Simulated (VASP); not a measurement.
# WSe2 in VASP: single point with PBEsol+D3(BJ)

Aim: the single point of WSe2 with PBEsol+D3(BJ).

All numbers are computed with VASP 6.6.1; they aren't measurements. Logs are shortened: lines on timing, memory, paths and dates and some standing lists are left out, and cuts for length are marked.

### 1 The cell of the first run

The cell holds a slab with vacuum, 3 atoms: a = 3.240 Å, b = 3.240 Å, c = 27.655 Å, α = 90.00°, β = 90.00°, γ = 120.00°.

### 2 Single point, PBEsol+D3(BJ)

File INCAR:

```
SYSTEM = WSe2
PREC = Accurate ; ENCUT = 400
EDIFF = 1E-6 ; ISMEAR = 0
SIGMA = 0.04 ; LREAL = .FALSE.
LASPH = .TRUE. ; NELM = 120
ALGO = Normal ; ISIF = 2
LWAVE = .FALSE. ; LCHARG = .FALSE.
LDIPOL = .TRUE. ; IDIPOL = 3
DIPOL = 0.5 0.5 0.672 ; GGA = PS
IVDW = 12 ; NBANDS = 20
GGA_COMPAT = .FALSE. ; NELMDL = -8
```

File KPOINTS:

```
Automatic mesh
0
G
  12 12 1
  0 0 0
```

File POSCAR:

```
WSe2
1.0
    3.2404416009      0.0000000000      0.0000000000
   -1.6202208004      2.8063047459      0.0000000000
    0.0000000000      0.0000000000     27.6554155928
Se W
2 1
Direct
    0.6666666667      0.3333333333      0.6101176166
    0.6666666667      0.3333333333      0.7325412560
    0.0000000000      1.0000000000      0.6719079472
```

Potentials or basis: VASP PAW PBE potentials, release 64 (Se, W_sv).

Started as:

```
$ cat potpaw_PBE.64/Se/POTCAR potpaw_PBE.64/W_sv/POTCAR > POTCAR
$ mpirun -np 1 vasp_std > vasp.out
```

OUTCAR:

```text
SYSTEM = WSe2
   PREC = Accurate
   ENCUT = 400
   EDIFF = 1E-6
   ISMEAR = 0
   LREAL = .FALSE.
   LASPH = .TRUE.
   NELM = 120
   ISIF = 2
   GGA = PS
   IVDW = 12
   NELMDL = -8
 IVDW          = 12

 ion  position               nearest neighbor table
   1  0.667  0.333  0.610-   3 2.53   3 2.53   3 2.53
   2  0.667  0.333  0.733-   3 2.51   3 2.51   3 2.51
   3  0.000  0.000  0.672-   2 2.51   2 2.51   2 2.51   1 2.53   1 2.53   1 2.53

  LATTYP: Found a hexagonal cell.
 ALAT       =     3.2404416009
 C/A-ratio  =     8.5344588790

  Lattice vectors:

 A1 = (   3.2404416009,   0.0000000000,   0.0000000000)
 A2 = (  -1.6202208004,   2.8063047459,   0.0000000000)
 A3 = (   0.0000000000,   0.0000000000,  27.6554155928)

Analysis of symmetry for initial positions (statically):
=====================================================================
 Subroutine PRICEL returns:
 Original cell was already a primitive cell.

 Routine SETGRP: Setting up the symmetry group for a
 hexagonal supercell.

 Subroutine GETGRP returns: Found  6 space group operations
 (whereof  6 operations were pure point group operations)
 out of a pool of 24 trial point group operations.

The static configuration has the point symmetry C_3v.

Analysis of symmetry for dynamics (positions and initial velocities):
=====================================================================
 Subroutine PRICEL returns:
 Original cell was already a primitive cell.

 Routine SETGRP: Setting up the symmetry group for a
 hexagonal supercell.

 Subroutine GETGRP returns: Found  6 space group operations
 (whereof  6 operations were pure point group operations)
 out of a pool of 24 trial point group operations.

The dynamic configuration has the point symmetry C_3v.

 Subroutine INISYM returns: Found  6 space group operations
 (whereof  6 operations are pure point group operations),
 and found     1 'primitive' translations

----------------------------------------------------------------------------------------

                                     Primitive cell

  volume of cell :     251.4891

  direct lattice vectors                    reciprocal lattice vectors
     3.240441601  0.000000000  0.000000000     0.308599914  0.178170244  0.000000000
    -1.620220800  2.806304746  0.000000000     0.000000000  0.356340487  0.000000000
     0.000000000  0.000000000 27.655415593     0.000000000  0.000000000  0.036159283

  length of vectors
     3.240441601  3.240441601 27.655415593     0.356340487  0.356340487  0.036159283

  position of ions in fractional coordinates (direct lattice)
     0.666666667  0.333333333  0.610117617
     0.666666667  0.333333333  0.732541256
     0.000000000  0.000000000  0.671907947

  ion indices of the primitive-cell ions
   primitive index   ion index
                 1           1
                 2           2
                 3           3

----------------------------------------------------------------------------------------

 KPOINTS: Automatic mesh

Automatic generation of k-mesh.
 Grid dimensions read from file:
 generate k-points for:   12   12    1

 Generating k-lattice:

  Cartesian coordinates                     Fractional coordinates (reciprocal lattice)
     0.025716660  0.014847520  0.000000000     0.083333333  0.000000000  0.000000000
     0.000000000  0.029695041  0.000000000     0.000000000  0.083333333  0.000000000
     0.000000000  0.000000000  0.036159283     0.000000000  0.000000000  1.000000000

  Length of vectors
     0.029695041  0.029695041  0.036159283

  Shift w.r.t. Gamma in fractional coordinates (k-lattice)
     0.000000000  0.000000000  0.000000000

 Subroutine IBZKPT returns following result:
 ===========================================

 Found     19 irreducible k-points:

 Following reciprocal coordinates:
            Coordinates               Weight
  0.000000  0.000000  0.000000      1.000000
  0.083333  0.000000  0.000000      6.000000
  0.166667  0.000000  0.000000      6.000000
  0.250000  0.000000  0.000000      6.000000
  0.333333  0.000000  0.000000      6.000000
  0.416667  0.000000  0.000000      6.000000
[... 11 lines left out ...]
  0.333333  0.250000  0.000000     12.000000
  0.333333  0.333333  0.000000      2.000000
   k-points           NKPTS =     19   k-points in BZ     NKDIM =     19   number of bands    NBANDS=     20
   number of dos      NEDOS =    301   number of ions     NIONS =      3
   total plane-waves  NPLWV = 103680
   dimension x,y,z NGX =    24 NGY =   24 NGZ =  180
   dimension x,y,z NGXF=    48 NGYF=   48 NGZF=  360
   ions per type =               2   1
   NGX,Y,Z   is equivalent  to a cutoff of  12.31, 12.31, 10.82 a.u.
   NGXF,Y,Z  is equivalent  to a cutoff of  24.63, 24.63, 21.64 a.u.
 SYSTEM =  WSe2
   PREC   = accura    normal or accurate (medium, high low for compatibility)
   ISTART =      0    job   : 0-new  1-cont  2-samecut
   ICHARG =      2    charge: 1-file 2-atom 10-const
   ISPIN  =      1    spin polarized calculation?
   LNONCOLLINEAR =      F non collinear calculations
   LSORBIT =      F    spin-orbit coupling
   LASPH  =      T    aspherical Exc in radial PAW
   ENCUT  =  400.0 eV  29.40 Ry    5.42 a.u.   5.28  5.28 45.10*2*pi/ulx,y,z
   NELM   =    120;   NELMIN=  2; NELMDL= -8     # of ELM steps
   EDIFF  = 0.1E-05   stopping-criterion for ELM
   LREAL  =      F    real-space projection
   EDIFFG = 0.1E-04   stopping-criterion for IOM
   NSW    =      0    number of steps for IOM
   IBRION =     -1    ionic relax: 0-MD 1-quasi-New 2-CG
   NFREE  =      0    steps in history (QN), initial steepest desc. (CG)
   ISIF   =      2    stress and relaxation
   ISYM   =      2    0-nonsym 1-usesym 2-fastsym
   POTIM  = 0.5000    time-step for ionic-motion
   TEBEG  =    0.0;   TEEND  =   0.0 temperature during run
   PSTRESS=    0.0 pullay stress
   NELECT =      26.0000    total number of electrons
   NUPDOWN=      -1.0000    fix difference up-down
   EMIN   =  10.00;   EMAX   =-10.00  energy-range for DOS
   EFERMI =   0.00;   METHOD = LEGACY
   ISMEAR =     0;   SIGMA  =   0.04  broadening in eV -4-tet -1-fermi 0-gaus
   EFERMI_NEDOS =   21; number of points for ismear=-14 and -15
   IALGO  =     38    algorithm
   IMIX   =      4    mixing-type and parameters
     AMIX     =   0.40;   BMIX     =  1.00
     AMIX_MAG =   1.60;   BMIX_MAG =  1.00
  volume/ion in A,a.u.               =      83.83       565.71
  Fermi-wavevector in a.u.,A,eV,Ry     =   0.768351  1.451972  8.032375  0.590363
  Thomas-Fermi vector in A             =   1.869105
   LORBIT       =      0    0 simple, 1 ext, 2 COOP (PROOUT), +10 PAW based schemes
   GGA     = PS    functional components
   LHFCALC =     F    Hartree Fock is set to
   AEXX    =    0.0000 exact exchange contribution
   IVDW    =    12    specifies the selected vdW correction
   LEPSILON=     F    determine dielectric tensor
   LRPA    =     F    only Hartree local field effects (RPA)
 non-spin polarized calculation
 Gauss-broadening in eV      SIGMA  =   0.04
  energy-cutoff  :      400.00
  volume of cell :      251.49
 maximum number of plane-waves:      4601
 NGX is ok and might be reduce to    24
   NGX = 11   NGY = 11   NGZ = 91

 dipolmoment           0.000000      0.000000     -0.000108 electrons x Angstroem

 number of electron      26.0000007 magnetization

 dipolmoment           0.000000      0.000000      0.001403 electrons x Angstroem

 Free energy of the ion-electron system (eV)
  ---------------------------------------------------
  ext. energy  EPLUGINS =         0.00000000
  ---------------------------------------------------
  free energy    TOTEN  =       -23.22123710 eV

  energy without entropy =      -23.22123710  energy(sigma->0) =      -23.22123710

 E-fermi :  -2.2758     XC(G=0):  -2.9701

 val. band max:       -2.4514252337   @ k =   0.3333   0.3333   0.0000
 cond. band min:      -0.8478158425   @ k =   0.1667   0.1667   0.0000
 fundamental gap:      1.6036093912
 Fermi energy:        -2.2758222897

 k-point     1 :       0.0000    0.0000    0.0000
  band No.  band energies     occupation
      1     -76.3767      2.00000
      2     -40.6604      2.00000
      3     -40.4752      2.00000
      4     -40.4752      2.00000
      5     -17.4179      2.00000
      6     -16.1571      2.00000
[... 12 lines left out ...]
     19       2.3300      0.00000
     20       2.6925      0.00000

 k-point     2 :       0.0833    0.0000    0.0000
  band No.  band energies     occupation
      1     -76.3758      2.00000
      2     -40.6568      2.00000
      3     -40.4939      2.00000
      4     -40.4796      2.00000
      5     -17.3061      2.00000
      6     -16.0988      2.00000
[... 12 lines left out ...]
     19       2.4745      0.00000
     20       2.8635      0.00000

 k-point     3 :       0.1667    0.0000    0.0000
  band No.  band energies     occupation
      1     -76.3734      2.00000
      2     -40.6471      2.00000
      3     -40.5447      2.00000
      4     -40.4915      2.00000
      5     -16.9846      2.00000
      6     -15.9314      2.00000
[... 12 lines left out ...]
     19       2.8807      0.00000
     20       3.2773      0.00000

 k-point     4 :       0.2500    0.0000    0.0000
  band No.  band energies     occupation
      1     -76.3702      2.00000
      2     -40.6338      2.00000
      3     -40.6133      2.00000
      4     -40.5077      2.00000
      5     -16.4982      2.00000
      6     -15.6805      2.00000
[... 314 lines left out ...]
 k-point    18 :       0.3333    0.2500    0.0000
  band No.  band energies     occupation
      1     -76.3625      2.00000
      2     -40.7010      2.00000
      3     -40.6192      2.00000
      4     -40.6021      2.00000
      5     -15.0142      2.00000
      6     -14.9091      2.00000
[... 12 lines left out ...]
     19       4.7496      0.00000
     20       6.0091      0.00000

 k-point    19 :       0.3333    0.3333    0.0000
  band No.  band energies     occupation
      1     -76.3621      2.00000
      2     -40.6791      2.00000
      3     -40.6525      2.00000
      4     -40.6003      2.00000
      5     -14.9225      2.00000
      6     -14.8453      2.00000
[... 12 lines left out ...]
     19       4.1675      0.00000
     20       6.2406      0.00000

------------------------ aborting loop because EDIFF is reached ----------------------------------------

 vacuum level on the upper side and lower side of the slab       (xc-potential included)         0.004        -0.023

 Edisp (eV)   -0.87434

 E8    (eV) :    -0.6099

  FORCE on cell =-STRESS in cart. coord.  units (eV):
  Direction    XX          YY          ZZ          XY          YZ          ZX
  --------------------------------------------------------------------------------------
  -------------------------------------------------------------------------------------
  Total      -0.13904    -0.13904    -0.54539    -0.00000     0.00000     0.00000
  in kB      -0.88580    -0.88580    -3.47454    -0.00000     0.00000     0.00000
  external pressure =       -1.75 kB  Pullay stress =        0.00 kB

 VOLUME and BASIS-vectors are now :
 -----------------------------------------------------------------------------
  energy-cutoff  :      400.00
  volume of cell :      251.49
      direct lattice vectors                 reciprocal lattice vectors
     3.240441601  0.000000000  0.000000000     0.308599914  0.178170244  0.000000000
    -1.620220800  2.806304746  0.000000000     0.000000000  0.356340487  0.000000000
     0.000000000  0.000000000 27.655415593     0.000000000  0.000000000  0.036159283

 POSITION                                       TOTAL-FORCE (eV/Angst)
 -----------------------------------------------------------------------------------
      1.62022      0.93543     16.87306        -0.000000      0.000000      0.388503
      1.62022      0.93543     20.25873         0.000000      0.000000      0.088150
      0.00000      0.00000     18.58189         0.000000      0.000000     -0.476653
 -----------------------------------------------------------------------------------
    total drift:                               -0.000000      0.000000     -0.000175

  FREE ENERGIE OF THE ION-ELECTRON SYSTEM (eV)
  ---------------------------------------------------
  free  energy   TOTEN  =       -24.0955760816 eV

  energy  without entropy=      -24.0955760816  energy(sigma->0) =      -24.09557608

 vacuum level on the upper side and lower side of the slab         2.645         2.617
```

Wall time 1.9 min (1 thread of Intel Xeon (Emerald Rapids), shared host); peak memory 0.34 GiB.

What came out:

| Quantity | Value |
| --- | --- |
| Free energy | -24.0956 eV |
| Largest force | 0.477 eV/Å |
| Band gap on the k mesh | 1.60 eV (least direct gap 1.84 eV) |
| Dispersion energy per atom | -0.291 eV |

Forces in eV/Å, atoms in the order of the input:
```
Se   0.000  0.000  0.389
Se   0.000  0.000  0.088
W    0.000  0.000 -0.477
```

Caveat: the PAW data sets were made with another functional, which shifts forces and pressure a little; spin-orbit coupling is left out, which moves the levels of the heavy elements.
